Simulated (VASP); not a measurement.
# MgSe in VASP: single point with PBEsol

Aim: the single point of MgSe with PBEsol.

Program: VASP 6.6.1. These are calculated values, not measurements. Logs are shortened: lines on timing, memory, paths and dates and some standing lists are left out, and cuts for length are marked.

## 1. The cell of the first run

The cell holds a slab with vacuum, 8 atoms: a = 3.854 Å, b = 3.854 Å, c = 21.175 Å, α = 90.00°, β = 90.00°, γ = 90.00°.

## 2. Single point, PBEsol

INCAR reads:

```
PREC = Accurate
ENCUT = 520
EDIFF = 1E-6
ISMEAR = -1
SIGMA = 0.05
LREAL = F
LASPH = T
NELM = 120
ALGO = Normal
ISIF = 2
LWAVE = F
LCHARG = F
GGA = PS
NBANDS = 26
GGA_COMPAT = F
NELMDL = -8
```

KPOINTS reads:

```
regular mesh
0
Gamma
  6 6 1
```

POSCAR reads:

```
MgSe
1.0
    2.7248740000      2.7248740000      0.0000000000
   -2.7248740000      2.7248740000      0.0000000000
    0.0000000000      0.0000000000     21.1746200000
Se Mg
4 4
Direct
    0.5000400000      0.5001740000      0.3018020000
    0.4995600000      0.4997350000      0.5621120000
    0.9996120000      0.9998150000      0.4388340000
    0.9998010000      0.9995210000      0.6991260000
    0.0002260000      0.0007280000      0.3153520000
    0.9996890000      0.9996730000      0.5707290000
    0.4997880000      0.4998590000      0.4302690000
    0.4998170000      0.4996870000      0.6855830000
```

Potentials or basis: VASP PAW PBE potentials, release 64 (Se, Mg).

Started as:

```bash
cat potpaw_PBE.64/Se/POTCAR potpaw_PBE.64/Mg/POTCAR > POTCAR
mpirun -np 1 vasp_std > vasp.out
```

OUTCAR:

```text
PREC = Accurate
   ENCUT = 520
   EDIFF = 1E-6
   ISMEAR = -1
   LREAL = F
   LASPH = T
   NELM = 120
   ISIF = 2
   GGA = PS
   NELMDL = -8

 ion  position               nearest neighbor table
   1  0.500  0.500  0.302-   7 2.72   5 2.74   5 2.74   5 2.74   5 2.74
   2  0.500  0.500  0.562-   8 2.61   6 2.73   6 2.73   6 2.73   6 2.73   7 2.79
   3  1.000  1.000  0.439-   5 2.61   7 2.73   7 2.73   7 2.73   7 2.73   6 2.79
   4  1.000  1.000  0.699-   6 2.72   8 2.74   8 2.74   8 2.74   8 2.74
   5  0.000  0.001  0.315-   3 2.61   1 2.74   1 2.74   1 2.74   1 2.74   7 3.65   7 3.65   7 3.65
                             7 3.66
   6  1.000  1.000  0.571-   4 2.72   2 2.73   2 2.73   2 2.73   2 2.73   3 2.79   8 3.65   8 3.65
                             8 3.65   8 3.65
   7  0.500  0.500  0.430-   1 2.72   3 2.73   3 2.73   3 2.73   3 2.73   2 2.79   5 3.65   5 3.65
                             5 3.65   5 3.66
   8  0.500  0.500  0.686-   2 2.61   4 2.74   4 2.74   4 2.74   4 2.74   6 3.65   6 3.65   6 3.65
                             6 3.65

  LATTYP: Found a simple tetragonal cell.
 ALAT       =     3.8535537666
 C/A-ratio  =     5.4948292622

  Lattice vectors:

 A1 = (   2.7248740000,   2.7248740000,   0.0000000000)
 A2 = (  -2.7248740000,   2.7248740000,   0.0000000000)
 A3 = (   0.0000000000,   0.0000000000,  21.1746200000)

Analysis of symmetry for initial positions (statically):
=====================================================================
 Subroutine PRICEL returns:
 Original cell was already a primitive cell.

 Routine SETGRP: Setting up the symmetry group for a
 simple tetragonal supercell.

 Subroutine GETGRP returns: Found  1 space group operations
 (whereof  1 operations were pure point group operations)
 out of a pool of 16 trial point group operations.

The static configuration has the point symmetry C_1 .

Analysis of symmetry for dynamics (positions and initial velocities):
=====================================================================
 Subroutine PRICEL returns:
 Original cell was already a primitive cell.

 Routine SETGRP: Setting up the symmetry group for a
 simple tetragonal supercell.

 Subroutine GETGRP returns: Found  1 space group operations
 (whereof  1 operations were pure point group operations)
 out of a pool of 16 trial point group operations.

The dynamic configuration has the point symmetry C_1 .

 Subroutine INISYM returns: Found  1 space group operations
 (whereof  1 operations are pure point group operations),
 and found     1 'primitive' translations

----------------------------------------------------------------------------------------

                                     Primitive cell

  volume of cell :     314.4405

  direct lattice vectors                    reciprocal lattice vectors
     2.724874000  2.724874000  0.000000000     0.183494723  0.183494723  0.000000000
    -2.724874000  2.724874000  0.000000000    -0.183494723  0.183494723  0.000000000
     0.000000000  0.000000000 21.174620000     0.000000000  0.000000000  0.047226349

  length of vectors
     3.853553767  3.853553767 21.174620000     0.259500726  0.259500726  0.047226349

  position of ions in fractional coordinates (direct lattice)
     0.500040000  0.500174000  0.301802000
     0.499560000  0.499735000  0.562112000
     0.999612000  0.999815000  0.438834000
     0.999801000  0.999521000  0.699126000
     0.000226000  0.000728000  0.315352000
     0.999689000  0.999673000  0.570729000
     0.499788000  0.499859000  0.430269000
     0.499817000  0.499687000  0.685583000

  ion indices of the primitive-cell ions
   primitive index   ion index
                 1           1
                 2           2
                 3           3
                 4           4
                 5           5
                 6           6
                 7           7
                 8           8

----------------------------------------------------------------------------------------

 KPOINTS: regular mesh

Automatic generation of k-mesh.
 Grid dimensions read from file:
 generate k-points for:    6    6    1

 Generating k-lattice:

  Cartesian coordinates                     Fractional coordinates (reciprocal lattice)
     0.030582454  0.030582454  0.000000000     0.166666667  0.000000000  0.000000000
    -0.030582454  0.030582454  0.000000000     0.000000000  0.166666667  0.000000000
     0.000000000  0.000000000  0.047226349     0.000000000  0.000000000  1.000000000

  Length of vectors
     0.043250121  0.043250121  0.047226349

  Shift w.r.t. Gamma in fractional coordinates (k-lattice)
     0.000000000  0.000000000  0.000000000

 Subroutine IBZKPT returns following result:
 ===========================================

 Found     20 irreducible k-points:

 Following reciprocal coordinates:
            Coordinates               Weight
  0.000000  0.000000  0.000000      1.000000
  0.166667  0.000000  0.000000      2.000000
  0.000000  0.166667  0.000000      2.000000
  0.333333  0.000000  0.000000      2.000000
  0.000000  0.333333  0.000000      2.000000
  0.500000  0.000000  0.000000      1.000000
[... 12 lines left out ...]
 -0.333333  0.500000  0.000000      2.000000
  0.500000  0.500000  0.000000      1.000000
   k-points           NKPTS =     20   k-points in BZ     NKDIM =     20   number of bands    NBANDS=     26
   number of dos      NEDOS =    301   number of ions     NIONS =      8
   total plane-waves  NPLWV = 144000
   dimension x,y,z NGX =    30 NGY =   30 NGZ =  160
   dimension x,y,z NGXF=    60 NGYF=   60 NGZF=  320
   ions per type =               4   4
   NGX,Y,Z   is equivalent  to a cutoff of  12.94, 12.94, 12.56 a.u.
   NGXF,Y,Z  is equivalent  to a cutoff of  25.88, 25.88, 25.12 a.u.
 SYSTEM =  unknown system
   PREC   = accura    normal or accurate (medium, high low for compatibility)
   ISTART =      0    job   : 0-new  1-cont  2-samecut
   ICHARG =      2    charge: 1-file 2-atom 10-const
   ISPIN  =      1    spin polarized calculation?
   LNONCOLLINEAR =      F non collinear calculations
   LSORBIT =      F    spin-orbit coupling
   LASPH  =      T    aspherical Exc in radial PAW
   ENCUT  =  520.0 eV  38.22 Ry    6.18 a.u.   7.17  7.17 39.37*2*pi/ulx,y,z
   NELM   =    120;   NELMIN=  2; NELMDL= -8     # of ELM steps
   EDIFF  = 0.1E-05   stopping-criterion for ELM
   LREAL  =      F    real-space projection
   EDIFFG = 0.1E-04   stopping-criterion for IOM
   NSW    =      0    number of steps for IOM
   IBRION =     -1    ionic relax: 0-MD 1-quasi-New 2-CG
   NFREE  =      0    steps in history (QN), initial steepest desc. (CG)
   ISIF   =      2    stress and relaxation
   ISYM   =      2    0-nonsym 1-usesym 2-fastsym
   POTIM  = 0.5000    time-step for ionic-motion
   TEBEG  =    0.0;   TEEND  =   0.0 temperature during run
   PSTRESS=    0.0 pullay stress
   NELECT =      32.0000    total number of electrons
   NUPDOWN=      -1.0000    fix difference up-down
   EMIN   =  10.00;   EMAX   =-10.00  energy-range for DOS
   EFERMI =   0.00;   METHOD = LEGACY
   ISMEAR =    -1;   SIGMA  =   0.05  broadening in eV -4-tet -1-fermi 0-gaus
   EFERMI_NEDOS =   21; number of points for ismear=-14 and -15
   IALGO  =     38    algorithm
   IMIX   =      4    mixing-type and parameters
     AMIX     =   0.40;   BMIX     =  1.00
     AMIX_MAG =   1.60;   BMIX_MAG =  1.00
  volume/ion in A,a.u.               =      39.31       265.24
  Fermi-wavevector in a.u.,A,eV,Ry     =   0.764326  1.444367  7.948446  0.584194
  Thomas-Fermi vector in A             =   1.864203
   LORBIT       =      0    0 simple, 1 ext, 2 COOP (PROOUT), +10 PAW based schemes
   GGA     = PS    functional components
   LHFCALC =     F    Hartree Fock is set to
   AEXX    =    0.0000 exact exchange contribution
   IVDW    =     0    specifies the selected vdW correction
   LEPSILON=     F    determine dielectric tensor
   LRPA    =     F    only Hartree local field effects (RPA)
 non-spin polarized calculation
  energy-cutoff  :      520.00
  volume of cell :      314.44
 maximum number of plane-waves:      8532
 NGX is ok and might be reduce to    30
   NGX = 15   NGY = 15   NGZ = 79

 number of electron      32.0000006 magnetization

 Free energy of the ion-electron system (eV)
  ---------------------------------------------------
  ext. energy  EPLUGINS =         0.00000000
  ---------------------------------------------------
  free energy    TOTEN  =       -31.68168574 eV

  energy without entropy =      -31.68168574  energy(sigma->0) =      -31.68168574

 E-fermi :  -0.0224     XC(G=0):  -5.5703

 val. band max:       -1.0588319305   @ k =   0.1667   0.0000   0.0000
 cond. band min:       0.9519834194   @ k =   0.5000   0.5000   0.0000
 fundamental gap:      2.0108153499
 Fermi energy:        -0.0224106683

 k-point     1 :       0.0000    0.0000    0.0000
  band No.  band energies     occupation
      1     -13.7057      2.00000
      2     -13.2082      2.00000
      3     -12.7776      2.00000
      4     -12.5048      2.00000
      5      -4.8734      2.00000
      6      -3.8949      2.00000
[... 18 lines left out ...]
     25       4.8712      0.00000
     26       5.3162      0.00000

 k-point     2 :       0.1667    0.0000    0.0000
  band No.  band energies     occupation
      1     -13.5582      2.00000
      2     -13.0888      2.00000
      3     -12.6888      2.00000
      4     -12.4659      2.00000
      5      -4.7914      2.00000
      6      -4.2652      2.00000
[... 18 lines left out ...]
     25       5.1308      0.00000
     26       5.5799      0.00000

 k-point     3 :       0.0000    0.1667    0.0000
  band No.  band energies     occupation
      1     -13.5582      2.00000
      2     -13.0888      2.00000
      3     -12.6888      2.00000
      4     -12.4659      2.00000
      5      -4.7914      2.00000
      6      -4.2652      2.00000
[... 18 lines left out ...]
     25       5.1308      0.00000
     26       5.5799      0.00000

 k-point     4 :       0.3333    0.0000    0.0000
  band No.  band energies     occupation
      1     -13.1799      2.00000
      2     -12.8227      2.00000
      3     -12.5117      2.00000
      4     -12.4354      2.00000
      5      -5.1818      2.00000
      6      -5.1798      2.00000
[... 18 lines left out ...]
     25       5.5961      0.00000
     26       5.8638      0.00000

 k-point     5 :       0.0000    0.3333    0.0000
  band No.  band energies     occupation
      1     -13.1799      2.00000
      2     -12.8227      2.00000
      3     -12.5117      2.00000
      4     -12.4354      2.00000
      5      -5.1820      2.00000
      6      -5.1796      2.00000
[... 18 lines left out ...]
     25       5.5961      0.00000
     26       5.8646      0.00000

 k-point     6 :       0.5000    0.0000    0.0000
  band No.  band energies     occupation
      1     -12.7950      2.00000
      2     -12.7927      2.00000
      3     -12.4524      2.00000
      4     -12.4475      2.00000
      5      -5.5831      2.00000
      6      -5.5823      2.00000
[... 311 lines left out ...]
 k-point    17 :      -0.3333    0.3333    0.0000
  band No.  band energies     occupation
      1     -12.7739      2.00000
      2     -12.5418      2.00000
      3     -12.2607      2.00000
      4     -12.2493      2.00000
      5      -4.6538      2.00000
      6      -4.6404      2.00000
[... 18 lines left out ...]
     25       5.2939      0.00000
     26       5.5652      0.00000

 k-point    18 :       0.5000    0.3333    0.0000
  band No.  band energies     occupation
      1     -12.5255      2.00000
      2     -12.5231      2.00000
      3     -12.1825      2.00000
      4     -12.1776      2.00000
      5      -4.9216      2.00000
      6      -4.9200      2.00000
[... 18 lines left out ...]
     25       6.1187      0.00000
     26       6.1191      0.00000

 k-point    19 :      -0.3333    0.5000    0.0000
  band No.  band energies     occupation
      1     -12.5255      2.00000
      2     -12.5231      2.00000
      3     -12.1825      2.00000
      4     -12.1776      2.00000
      5      -4.9217      2.00000
      6      -4.9199      2.00000
[... 18 lines left out ...]
     25       6.1186      0.00000
     26       6.1192      0.00000

 k-point    20 :       0.5000    0.5000    0.0000
  band No.  band energies     occupation
      1     -12.4253      2.00000
      2     -12.4230      2.00000
      3     -12.0822      2.00000
      4     -12.0773      2.00000
      5      -4.9899      2.00000
      6      -4.9899      2.00000
[... 18 lines left out ...]
     25       6.0938      0.00000
     26       6.0960      0.00000

------------------------ aborting loop because EDIFF is reached ----------------------------------------

  FORCE on cell =-STRESS in cart. coord.  units (eV):
  Direction    XX          YY          ZZ          XY          YZ          ZX
  --------------------------------------------------------------------------------------
  -------------------------------------------------------------------------------------
  Total       -2.6568959     -2.6568184     -0.1813880      0.0000036      0.0096064     -0.0045084
  in kB      -13.5377549    -13.5373603     -0.9242314      0.0000184      0.0489479     -0.0229720
  external PRESSURE =      -9.3331156 kB  Pullay stress =       0.0000000 kB

 VOLUME and BASIS-vectors are now :
 -----------------------------------------------------------------------------
  energy-cutoff  :      520.00
  volume of cell :      314.44
      direct lattice vectors                 reciprocal lattice vectors
     2.724874000  2.724874000  0.000000000     0.183494723  0.183494723  0.000000000
    -2.724874000  2.724874000  0.000000000    -0.183494723  0.183494723  0.000000000
     0.000000000  0.000000000 21.174620000     0.000000000  0.000000000  0.047226349

 POSITION                                       TOTAL-FORCE (eV/Angst)
 -----------------------------------------------------------------------------------
     -0.00037      2.72546      6.39054        -0.001993      0.001662      0.017359
     -0.00048      2.72295     11.90251         0.001943      0.001024     -0.015984
     -0.00055      5.44819      9.29214         0.001238      0.002338      0.018690
      0.00076      5.44790     14.80373        -0.002004      0.001066     -0.013824
     -0.00137      0.00260      6.67746         0.002116     -0.004364     -0.001492
      0.00004      5.44801     12.08497        -0.001060     -0.000206     -0.005413
     -0.00019      2.72391      9.11078        -0.000994     -0.000577     -0.000862
      0.00035      2.72352     14.51696         0.000754     -0.000943      0.001526
 -----------------------------------------------------------------------------------
    total drift:                                0.000009      0.000063     -0.000164

  FREE ENERGIE OF THE ION-ELECTRON SYSTEM (eV)
  ---------------------------------------------------
  free  energy   TOTEN  =       -31.6816857378 eV

  energy  without entropy=      -31.6816857370  energy(sigma->0) =      -31.68168574
```

Wall time 10 min (1 thread of Intel Xeon 8259CL, shared host); peak memory 0.43 GiB.

What came out:

| Quantity | Value |
| --- | --- |
| Free energy | -31.6817 eV |
| Largest force | 0.019 eV/Å |
| Band gap on the k mesh | 2.01 eV (least direct gap 2.30 eV) |

Forces on the atoms (eV/Å):
```
Se  -0.002  0.002  0.017
Se   0.002  0.001 -0.016
Se   0.001  0.002  0.019
Se  -0.002  0.001 -0.014
Mg   0.002 -0.004 -0.001
Mg  -0.001  0.000 -0.005
Mg  -0.001 -0.001 -0.001
Mg   0.001 -0.001  0.002
```

Caveat: there is no dipole correction, which matters where the two faces differ; the PAW data sets were made with another functional, which shifts forces and pressure a little.
